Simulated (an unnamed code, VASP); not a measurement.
# In3Sb2As in VASP and in the unnamed code

```
In Sb As
1.0
     6.10357    0.00000    0.00000
     0.00000    8.92596    0.00000
     0.00000    0.00000    3.04638
In Sb As
3 2 1
Cartesian
  0.0000 7.3794 -0.1643
  0.0000 4.4630 1.1230
  0.0000 1.5466 -0.1643
  3.0518 7.3652 0.4329
  3.0518 1.5608 0.4329
  3.0518 4.4630 0.6247
```

Alike in both runs: functional PBE; k mesh 4 × 2 × 6; occupations gaussian, width 0.1 eV; no spin polarisation.

The unnamed code relaxed the structure, and its values are those at the end. VASP's run is a single point on that final structure, the one shown.

|  | VASP | unnamed code |
| --- | --- | --- |
| version | VASP 6.6.1 | unnamed code |
| potentials or method | VASP PAW PBE potentials, release 64 (In_d, Sb, As) | scalar-relativistic, plane waves, PAW |
| plane-wave cutoff (eV) | 520 | 420 |
| valence electrons in the cell | 54 | 84 |

The unnamed code gave:

| Property | Result |
| --- | --- |
| gap on the k mesh at the Fermi level (eV) | none |
| pressure (GPa) | 0.0 |
| rms of the force components (eV/Å) | 0.008 |

Estimate VASP's values.

gap on the k mesh at the Fermi level (eV): none; pressure (GPa): -0.1; rms of the force components (eV/Å): 0.008.

A gap of «none» marks a metal or a gap that the smearing closes. The functional is the same, so the differences come from potentials, cutoffs and numerics. VASP's potentials hold 54 valence electrons a cell and the unnamed code's 84, so a difference there can come from the potentials and not from the codes.

Spin-orbit coupling is off throughout.

How long it took:

|  | VASP | unnamed code |
| --- | --- | --- |
| wall time | not given | 286 s |
| run on | 1 core | 1 thread |
| processor | Intel Xeon 6975P-C (Granite Rapids) | Arm Neoverse V1 |
| launch command | `mpirun -np 1 vasp_std > vasp.out` | `dft run input.yaml --threads 1 --pin off --max-ram 2560MiB --backend cpu --events-out ev --progress --plain --runs-dir out` |

Each run was timed once on a shared host, so it is rough. The unnamed code's time covers its whole relaxation, of 11 steps. The unnamed code was a development build. These times show the scale of the cost.
